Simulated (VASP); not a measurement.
# GaP (F-43m) in VASP: notebook, part 2 of 2

VASP 6.6.1. Earlier steps stand in the parts before.

### 4 Single point, LDA

This run uses another cell than the first one, of 19.59 Å³/atom.

Input file INCAR:

```
SYSTEM = GaP
ALGO     = Normal         ! electronic algorithm
EDIFF    = 1E-6           ! SCF threshold, eV
ENCUT    = 500            ! plane-wave cutoff, eV
GGA      = CA             ! functional
GGA_COMPAT= .False.      
ISIF     = 2              ! what is computed and relaxed
ISMEAR   = 0              ! smearing method
LASPH    = .True.         ! aspherical terms in the spheres
LCHARG   = .False.        ! write CHGCAR
LREAL    = .False.        ! projectors in reciprocal space
LWAVE    = .False.        ! write WAVECAR
NBANDS   = 16             ! bands
NELM     = 120            ! most SCF steps
PREC     = Accurate       ! precision mode
SIGMA    = 0.02           ! smearing width, eV
```

Input file KPOINTS:

```
k-points
0
Gamma
  8 8 8
  0 0 0
```

Input file POSCAR:

```
GaP
1.0
    0.0000000000      2.6956501113      2.6956501113
    2.6956501113      0.0000000000      2.6956501113
    2.6956501113      2.6956501113      0.0000000000
Ga P
1 1
Direct
    0.0000000000      0.0000000000      0.0000000000
    0.7500000000      0.7500000000      0.7500000000
```

Potentials or basis: VASP PAW LDA potentials, release 64 (Ga_d, P).

Command:

```console
> cat potpaw_LDA.64/Ga_d/POTCAR potpaw_LDA.64/P/POTCAR > POTCAR
> mpirun -np 1 vasp_std > vasp.out
```

OUTCAR:

```text
SYSTEM = GaP
   EDIFF = 1E-6
   ENCUT = 500
   GGA = CA
   ISIF = 2
   ISMEAR = 0
   LASPH = .True.
   LREAL = .False.
   NELM = 120
   PREC = Accurate

 ion  position               nearest neighbor table
   1  0.000  0.000  0.000-   2 2.33   2 2.33   2 2.33   2 2.33
   2  0.750  0.750  0.750-   1 2.33   1 2.33   1 2.33   1 2.33

  LATTYP: Found a face centered cubic cell.
 ALAT       =     5.3913002226

  Lattice vectors:

 A1 = (   0.0000000000,   2.6956501113,   2.6956501113)
 A2 = (   2.6956501113,   0.0000000000,   2.6956501113)
 A3 = (   2.6956501113,   2.6956501113,   0.0000000000)

Analysis of symmetry for initial positions (statically):
=====================================================================
 Subroutine PRICEL returns:
 Original cell was already a primitive cell.

 Routine SETGRP: Setting up the symmetry group for a
 face centered cubic supercell.

 Subroutine GETGRP returns: Found 24 space group operations
 (whereof 24 operations were pure point group operations)
 out of a pool of 48 trial point group operations.

The static configuration has the point symmetry T_d .

Analysis of symmetry for dynamics (positions and initial velocities):
=====================================================================
 Subroutine PRICEL returns:
 Original cell was already a primitive cell.

 Routine SETGRP: Setting up the symmetry group for a
 face centered cubic supercell.

 Subroutine GETGRP returns: Found 24 space group operations
 (whereof 24 operations were pure point group operations)
 out of a pool of 48 trial point group operations.

The dynamic configuration has the point symmetry T_d .

 Subroutine INISYM returns: Found 24 space group operations
 (whereof 24 operations are pure point group operations),
 and found     1 'primitive' translations

----------------------------------------------------------------------------------------

                                     Primitive cell

  volume of cell :      39.1760

  direct lattice vectors                    reciprocal lattice vectors
     0.000000000  2.695650111  2.695650111    -0.185484013  0.185484013  0.185484013
     2.695650111  0.000000000  2.695650111     0.185484013 -0.185484013  0.185484013
     2.695650111  2.695650111  0.000000000     0.185484013  0.185484013 -0.185484013

  length of vectors
     3.812224947  3.812224947  3.812224947     0.321267734  0.321267734  0.321267734

  position of ions in fractional coordinates (direct lattice)
     0.000000000  0.000000000  0.000000000
     0.750000000  0.750000000  0.750000000

  ion indices of the primitive-cell ions
   primitive index   ion index
                 1           1
                 2           2

----------------------------------------------------------------------------------------

 KPOINTS: k-points

Automatic generation of k-mesh.
 Grid dimensions read from file:
 generate k-points for:    8    8    8

 Generating k-lattice:

  Cartesian coordinates                     Fractional coordinates (reciprocal lattice)
    -0.023185502  0.023185502  0.023185502     0.125000000  0.000000000  0.000000000
     0.023185502 -0.023185502  0.023185502     0.000000000  0.125000000  0.000000000
     0.023185502  0.023185502 -0.023185502     0.000000000  0.000000000  0.125000000

  Length of vectors
     0.040158467  0.040158467  0.040158467

  Shift w.r.t. Gamma in fractional coordinates (k-lattice)
     0.000000000  0.000000000  0.000000000

 Subroutine IBZKPT returns following result:
 ===========================================

 Found     29 irreducible k-points:

 Following reciprocal coordinates:
            Coordinates               Weight
  0.000000  0.000000  0.000000      1.000000
  0.125000  0.000000  0.000000      8.000000
  0.250000  0.000000  0.000000      8.000000
  0.375000  0.000000  0.000000      8.000000
  0.500000  0.000000  0.000000      4.000000
  0.125000  0.125000  0.000000      6.000000
[... 16 lines left out ...]
  0.500000  0.250000  0.125000     48.000000
 -0.375000  0.250000  0.125000     24.000000
 [... further k-points ...]
   k-points           NKPTS =     29   k-points in BZ     NKDIM =     29   number of bands    NBANDS=     16
   number of dos      NEDOS =    301   number of ions     NIONS =      2
   total plane-waves  NPLWV =  21952
   dimension x,y,z NGX =    28 NGY =   28 NGZ =   28
   dimension x,y,z NGXF=    56 NGYF=   56 NGZF=   56
   ions per type =               1   1
   NGX,Y,Z   is equivalent  to a cutoff of  12.21, 12.21, 12.21 a.u.
   NGXF,Y,Z  is equivalent  to a cutoff of  24.42, 24.42, 24.42 a.u.
 SYSTEM =  GaP
   PREC   = accura    normal or accurate (medium, high low for compatibility)
   ISTART =      0    job   : 0-new  1-cont  2-samecut
   ICHARG =      2    charge: 1-file 2-atom 10-const
   ISPIN  =      1    spin polarized calculation?
   LNONCOLLINEAR =      F non collinear calculations
   LSORBIT =      F    spin-orbit coupling
   LASPH  =      T    aspherical Exc in radial PAW
   ENCUT  =  500.0 eV  36.75 Ry    6.06 a.u.   6.95  6.95  6.95*2*pi/ulx,y,z
   NELM   =    120;   NELMIN=  2; NELMDL= -5     # of ELM steps
   EDIFF  = 0.1E-05   stopping-criterion for ELM
   LREAL  =      F    real-space projection
   EDIFFG = 0.1E-04   stopping-criterion for IOM
   NSW    =      0    number of steps for IOM
   IBRION =     -1    ionic relax: 0-MD 1-quasi-New 2-CG
   NFREE  =      0    steps in history (QN), initial steepest desc. (CG)
   ISIF   =      2    stress and relaxation
   ISYM   =      2    0-nonsym 1-usesym 2-fastsym
   POTIM  = 0.5000    time-step for ionic-motion
   TEBEG  =    0.0;   TEEND  =   0.0 temperature during run
   PSTRESS=    0.0 pullay stress
   NELECT =      18.0000    total number of electrons
   NUPDOWN=      -1.0000    fix difference up-down
   EMIN   =  10.00;   EMAX   =-10.00  energy-range for DOS
   EFERMI =   0.00;   METHOD = LEGACY
   ISMEAR =     0;   SIGMA  =   0.02  broadening in eV -4-tet -1-fermi 0-gaus
   EFERMI_NEDOS =   21; number of points for ismear=-14 and -15
   IALGO  =     38    algorithm
   IMIX   =      4    mixing-type and parameters
     AMIX     =   0.40;   BMIX     =  1.00
     AMIX_MAG =   1.60;   BMIX_MAG =  1.00
  volume/ion in A,a.u.               =      19.59       132.19
  Fermi-wavevector in a.u.,A,eV,Ry     =   1.263258  2.387212 21.712469  1.595821
  Thomas-Fermi vector in A             =   2.396624
   LORBIT       =      0    0 simple, 1 ext, 2 COOP (PROOUT), +10 PAW based schemes
   GGA     = CA    functional components
   LHFCALC =     F    Hartree Fock is set to
   AEXX    =    0.0000 exact exchange contribution
   IVDW    =     0    specifies the selected vdW correction
   LEPSILON=     F    determine dielectric tensor
   LRPA    =     F    only Hartree local field effects (RPA)
 non-spin polarized calculation
 Gauss-broadening in eV      SIGMA  =   0.02
  energy-cutoff  :      500.00
  volume of cell :       39.18
 maximum number of plane-waves:      1006
   NGX = 13   NGY = 13   NGZ = 13

 number of electron      17.9999998 magnetization

 Free energy of the ion-electron system (eV)
  ---------------------------------------------------
  ext. energy  EPLUGINS =         0.00000000
  ---------------------------------------------------
  free energy    TOTEN  =       -10.45066231 eV

  energy without entropy =      -10.45066231  energy(sigma->0) =      -10.45066231

 E-fermi :   4.9423     XC(G=0): -10.3108

 val. band max:        4.8485635658   @ k =   0.0000   0.0000   0.0000
 cond. band min:       6.2781744121   @ k =   0.5000   0.5000   0.0000
 fundamental gap:      1.4296108464
 Fermi energy:         4.9422870734

 k-point     1 :       0.0000    0.0000    0.0000
  band No.  band energies     occupation
      1      -9.9173      2.00000
      2      -9.9173      2.00000
      3      -9.9173      2.00000
      4      -9.8090      2.00000
      5      -9.8090      2.00000
      6      -7.9120      2.00000
[... 8 lines left out ...]
     15      14.6927      0.00000
     16      14.6927      0.00000

 k-point     2 :       0.1250    0.0000    0.0000
  band No.  band energies     occupation
      1      -9.9319      2.00000
      2      -9.9122      2.00000
      3      -9.9122      2.00000
      4      -9.8091      2.00000
      5      -9.8091      2.00000
      6      -7.7009      2.00000
[... 8 lines left out ...]
     15      14.0101      0.00000
     16      14.4241      0.00000
[... 387 lines left out ...]
      5      -9.7992      2.00000
      6      -5.7861      2.00000
[... 8 lines left out ...]
     15      16.4117      0.00000
     16      17.7205      0.00000

 k-point    24 :      -0.3750    0.2500    0.1250
  band No.  band energies     occupation
      1     -10.0094      2.00000
      2      -9.8840      2.00000
      3      -9.8703      2.00000
      4      -9.8151      2.00000
      5      -9.8010      2.00000
      6      -5.2876      2.00000
[... 8 lines left out ...]
     15      16.8444      0.00000
     16      17.4333      0.00000

 [... further k-points ...]
[... 5 lines left out ...]
  --------------------------------------------------------------------------------------
  -------------------------------------------------------------------------------------
  Total        0.0179779      0.0179779      0.0179779     -0.0000000      0.0000000      0.0000000
  in kB        0.7352408      0.7352408      0.7352408     -0.0000000      0.0000000      0.0000000
  external PRESSURE =       0.7352408 kB  Pullay stress =       0.0000000 kB

 VOLUME and BASIS-vectors are now :
 -----------------------------------------------------------------------------
  energy-cutoff  :      500.00
  volume of cell :       39.18
      direct lattice vectors                 reciprocal lattice vectors
     0.000000000  2.695650111  2.695650111    -0.185484013  0.185484013  0.185484013
     2.695650111  0.000000000  2.695650111     0.185484013 -0.185484013  0.185484013
     2.695650111  2.695650111  0.000000000     0.185484013  0.185484013 -0.185484013

 POSITION                                       TOTAL-FORCE (eV/Angst)
 -----------------------------------------------------------------------------------
      0.00000      0.00000      0.00000         0.000000      0.000000      0.000000
      4.04348      4.04348      4.04348        -0.000000     -0.000000     -0.000000
 -----------------------------------------------------------------------------------
    total drift:                               -0.000000     -0.000000     -0.000000

  FREE ENERGIE OF THE ION-ELECTRON SYSTEM (eV)
  ---------------------------------------------------
  free  energy   TOTEN  =       -10.4506623128 eV

  energy  without entropy=      -10.4506623128  energy(sigma->0) =      -10.45066231
```

It took 14 s on 1 thread of Intel Xeon 8259CL, shared host; peak memory 0.15 GiB.

What came out:

```
Free energy            : -10.4507 eV
Pressure               : 0.1 GPa
Band gap on the k mesh : 1.43 eV (least direct gap 1.91 eV)
```

### 5 Single point, LDA

This run uses another cell than the first one, of 19.59 Å³/atom.

Input file INCAR:

```
SYSTEM = GaP
PREC = Accurate
ENCUT = 500
EDIFF = 1E-6
ISMEAR = 0
SIGMA = 0.01
LREAL = .False.
LASPH = .True.
NELM = 120
ALGO = Normal
ISIF = 2
LWAVE = .False.
LCHARG = .True.
GGA = CA
LELF = .True.
LVHAR = .True.
NBANDS = 16
GGA_COMPAT = .False.
```

Input file KPOINTS:

```
Automatic mesh
0
Gamma
  8 8 8
  0 0 0
```

POSCAR is that of step 4.

Command:

```console
> cat potpaw_LDA.64/Ga_d/POTCAR potpaw_LDA.64/P/POTCAR > POTCAR
> mpirun -np 1 vasp_std > vasp.out
```

Run time: 16 s. Hardware: 1 thread of Intel Xeon 8259CL, shared host; peak memory 0.15 GiB.

It converged, with:

| Item | Value |
| --- | --- |
| Free energy | -10.4507 eV |
| Pressure | 0.1 GPa |
| Band gap on the k mesh | 1.43 eV (least direct gap 1.91 eV) |

Levels at points of the mesh, in eV from the valence-band top:
```csv
k point,band 6,band 7,band 8,band 9,band 10,band 11,band 12,band 13
"(0.00, 0.00, 0.00)",-12.76,0.00,0.00,0.00,1.91,3.78,3.78,3.78
"(0.50, 0.00, 0.00)",-10.57,-6.90,-1.18,-1.18,1.62,4.62,4.62,8.11
"(0.50, 0.50, 0.00)",-9.60,-7.00,-2.82,-2.82,1.43,1.65,10.70,10.70
```

### 6 Summary

```tsv
level	potentials or basis	cell	k mesh	smearing	gap on the mesh (eV)	pressure (GPa)
LDA	VASP PAW LDA potentials, release 64 (Ga_d, P)	a = 3.854 Å, angles 60.0°, 2 atoms	6 × 6 × 6	gaussian 0.1 eV	1.49	-2.7
PBEsol	VASP PAW PBE potentials, release 64 (Ga_d, P)	a = 3.787 Å, angles 60.0°, 2 atoms	8 × 8 × 8	gaussian 0.01 eV	1.40	4.2
LDA	VASP PAW LDA potentials, release 64 (Ga_d, P)	a = 3.812 Å, angles 60.0°, 2 atoms	8 × 8 × 8	gaussian 0.02 eV	1.43	0.1
LDA	VASP PAW LDA potentials, release 64 (Ga_d, P)	a = 3.812 Å, angles 60.0°, 2 atoms	8 × 8 × 8	gaussian 0.01 eV	1.43	0.1
```

Alike in all rows: task single point; no spin polarisation; cutoff (eV) 500.

Caveats: the cell stands under pressure (at least some runs); the PAW data sets were made with another functional, which shifts forces and pressure a little (at least some runs).

Total energies depend on the potentials used, so only differences within one code and one set of settings carry meaning.

### 7 How close it comes

Step 4. Against the measured gap of GaP, 2.34 eV (indirect; 10 K; quoted in “Stacking defects in GaP nanowires: Electronic structure and optical properties”, 2018, arxiv:1810.01194), the calculated 1.43 eV is off by -0.91 eV. Spin-orbit coupling on Ga is left out. The value is that of LDA on a finite k mesh, which can miss the band edges, without temperature or zero-point motion. Semilocal functionals fall short of measured gaps as a rule.

Step 5. Measured gap of GaP: 2.34 eV (indirect; 10 K; quoted in “Stacking defects in GaP nanowires: Electronic structure and optical properties”, 2018, arxiv:1810.01194). This calculation gives 1.43 eV (-0.91 eV). Spin-orbit coupling on Ga is left out. The value is that of LDA on a finite k mesh, which can miss the band edges, without temperature or zero-point motion. Semilocal functionals fall short of measured gaps as a rule.
